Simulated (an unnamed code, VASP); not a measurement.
**Two plane-wave programs on Ta5O**

```
Ta O
1.0
     0.00000    3.83411    3.83411
     3.83411    0.00000    3.83411
     3.83411    3.83411    0.00000
Ta O
5 1
Direct
  0.25000 0.25000 0.25000
  0.62236 0.62236 0.62236
  0.13292 0.62236 0.62236
  0.62236 0.62236 0.13292
  0.62236 0.13292 0.62236
  0.00000 0.00000 0.00000
```

Change from the starting cell: species swapped into the CaAu5 type (F-43m, No. 216).

Alike in both runs: functional PBE; k mesh 8 × 8 × 8; occupations gaussian, width 0.1 eV; no spin polarisation.

The unnamed code relaxed the structure, and its values are those at the end. VASP's run is a single point on that final structure, the one shown.

|  | VASP | unnamed code |
| --- | --- | --- |
| version | VASP 6.6.1 | unnamed code |
| potentials or method | VASP PAW PBE potentials, release 64 (Ta_pv, O) | scalar-relativistic, plane waves, PAW |
| plane-wave cutoff (eV) | 520 | 420 |
| valence electrons in the cell | 61 | 71 |

|  | VASP | unnamed code | unnamed code less VASP |
| --- | --- | --- | --- |
| gap on the k mesh at the Fermi level (eV) | none | none | - |
| pressure (GPa) | 0.1 | 0.0 | -0.10 |
| rms of the force components (eV/Å) | 0.005 | 0.001 | -0.0044 |

A gap of «none» marks a metal or a gap that the smearing closes. With one functional, cell and mesh, what is left measures potentials, basis and numerics. VASP's potentials hold 61 valence electrons a cell and the unnamed code's 71, so a difference there can come from the potentials and not from the codes.

Spin-orbit coupling is off throughout.

Cost of the runs:

- unnamed code: 120 s of wall time on 1 thread of an AMD EPYC (Zen 3), started by `dft run input.yaml --threads 1 --pin off --max-ram 2560MiB --backend cpu --events-out ev --progress --plain --runs-dir out`.

Each run was timed once on a shared host, so it is rough. The unnamed code's time covers its whole relaxation, of 4 steps. The unnamed code was a development build.
